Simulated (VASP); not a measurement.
Set up this calculation in VASP 6.6.1, as the native input.

* Task: single point
* Functional: PBE
* Potentials or basis: VASP PAW PBE potentials, release 64 (Al, B, N)
* Cutoff: 520 eV
* k mesh: 8 × 8 × 8
* Occupations: gaussian, width 0.1 eV
* Spin: no spin polarisation
* Dipole correction: no
* Further INCAR settings: ALGO = Normal; EDIFF = 1e-06; NBANDS = 21

The structure of Al2BN3 lies in POSCAR:

```
Al2BN3
1.0
   -1.6023043300      1.6023043300      6.7980015300
    1.6023043300     -1.6023043300      6.7980015300
    1.6023043300      1.6023043300     -6.7980015300
Al B N
2 1 3
Direct
    0.6666666700      0.6666666700      0.0000000000
    0.3333333300      0.3333333300      0.0000000000
    0.0000000000      0.0000000000      0.0000000000
    0.4166666700      0.9166666700      0.5000000000
    0.0833333300      0.5833333300      0.5000000000
    0.7500000000      0.2500000000      0.5000000000
```

These files were run (other wordings do the same):

INCAR

```
SYSTEM = Al2BN3
PREC = Accurate ; ENCUT = 520
EDIFF = 1E-6 ; ISMEAR = 0
SIGMA = 0.1 ; LREAL = .FALSE.
LASPH = .TRUE. ; NELM = 80
ALGO = Normal ; ISIF = 2
LWAVE = .FALSE. ; LCHARG = .TRUE.
GGA = PE ; LELF = .TRUE.
LVHAR = .TRUE. ; NBANDS = 21
```

KPOINTS

```
regular mesh
0
G
  8 8 8
  0 0 0
```

Potentials or basis: VASP PAW PBE potentials, release 64 (Al, B, N).

The run is started by

```console
$ cat potpaw_PBE.64/Al/POTCAR potpaw_PBE.64/B/POTCAR potpaw_PBE.64/N/POTCAR > POTCAR
$ mpirun -np 1 vasp_std > vasp.out
```

Results of the run:

| Property | Result |
| --- | --- |
| Pressure | -31.4 GPa |
| Largest force | 2.218 eV/Å |
| Band gap on the k mesh | 2.45 eV |

Caveat: the cell stands under tension; forces of over 1 eV/Å act on the atoms, so gaps and moduli don't describe the material at rest.

Wall time 3.4 min on 1 thread of Intel(R) Xeon(R) 6975P-C (Granite Rapids) (shared host), peak memory 0.4 GiB.
